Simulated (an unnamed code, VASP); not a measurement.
**Al4Co in VASP and in the unnamed code**

```
Al Co
1.0
    -2.78458    2.78458    2.78458
     2.78458   -2.78458    2.78458
     2.78458    2.78458   -2.78458
Al Co
4 1
Cartesian
  1.3923 1.3923 1.3923
  1.3923 1.3923 -1.3923
  1.3923 -1.3923 1.3923
  -1.3923 1.3923 1.3923
  0.0000 0.0000 0.0000
```

Alike in both runs: task relaxation of cell and atoms; functional PBE; k mesh 8 × 8 × 8; occupations gaussian, width 0.1 eV; collinear spin.

|  | VASP | unnamed code |
| --- | --- | --- |
| version | VASP 6.6.1 | unnamed code |
| potentials or method | VASP PAW PBE potentials, release 64 (Al, Co) | scalar-relativistic, plane waves, PAW |
| plane-wave cutoff (eV) | 600 | 420 |
| valence electrons in the cell | 21 | 29 |

The unnamed code gave:

* gap on the k mesh at the Fermi level, each at its own relaxed structure (eV): none
* net moment per atom (μB): 0.09
* size of the moment on the site where the two differ most (μB): 0.27
* relaxed volume (Å³/atom): 17.27
* relaxed length of the cell vector where the two differ most in proportion (Å): 4.823

Question: What did VASP give for the same quantities?

Answer: gap on the k mesh at the Fermi level, each at its own relaxed structure (eV): none; net moment per atom (μB): 0.09; size of the moment on the site where the two differ most (μB): 0.26; relaxed volume (Å³/atom): 17.25; relaxed length of the cell vector where the two differ most in proportion (Å): 4.820.

Site moments also hang on the region over which each program counts them. A gap of «none» marks a metal or a gap that the smearing closes. VASP's potentials hold 21 valence electrons a cell and the unnamed code's 29, so a difference there can come from the potentials and not from the codes.

Time and hardware:

- unnamed code: 13 s of wall time on 1 thread of an Intel Xeon Platinum 8488C (Sapphire Rapids), started by `dft run input.yaml --threads 1 --pin off --max-ram 2560MiB --backend cpu --events-out ev --progress --plain --runs-dir out`.

Each run was timed once on a shared host, so it is rough. The unnamed code's time covers its whole relaxation, of 2 steps. The unnamed code was a development build.
